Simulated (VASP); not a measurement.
MgSe: single point with PBE

MgSe:

```
CELL_PARAMETERS angstrom
0.00000 3.06082 3.06082
3.06082 0.00000 3.06082
3.06082 3.06082 0.00000
ATOMIC_POSITIONS crystal
Mg 0.00000 0.00000 0.00000
Se 0.75000 0.75000 0.75000
```

This cell differs from its parent crystal: Ca replaced by Mg, lengths x 0.929, strained.

```
Program                : VASP 6.6.1
Task                   : single point
Functional             : PBE
Potentials or basis    : VASP PAW PBE potentials, release 64 (Mg, Se)
Cutoff                 : 600 eV
k mesh                 : 6 × 6 × 6
Occupations            : gaussian, width 0.1 eV
Spin                   : no spin polarisation
Dipole correction      : no
Further INCAR settings : ALGO = Normal; EDIFF = 1e-06; NBANDS = 11
```

```json
{"Pressure": "-2.5 GPa", "Band gap on the k mesh": "2.28 eV, direct"}
```

Levels at points of the mesh, in eV from the valence-band top:
```
           k point  band 1  band 2  band 3  band 4  band 5  band 6  band 7  band 8
(0.00, 0.00, 0.00)  -11.35    0.00    0.00    0.00    2.28    6.89    6.89    6.89
(0.50, 0.00, 0.00)  -10.90   -2.91   -0.33   -0.33    3.94    6.80    6.80    7.83
(0.50, 0.50, 0.00)  -10.75   -2.69   -0.99   -0.99    3.51    4.76    9.95   10.64
```

Run time: 6.9 s on 1 thread of Intel(R) Xeon(R) 6975P-C (Granite Rapids), on a shared host, peak memory 0.2 GiB.

Caveat: the cell differs from its parent crystal (Ca replaced by Mg, lengths x 0.929, strained).
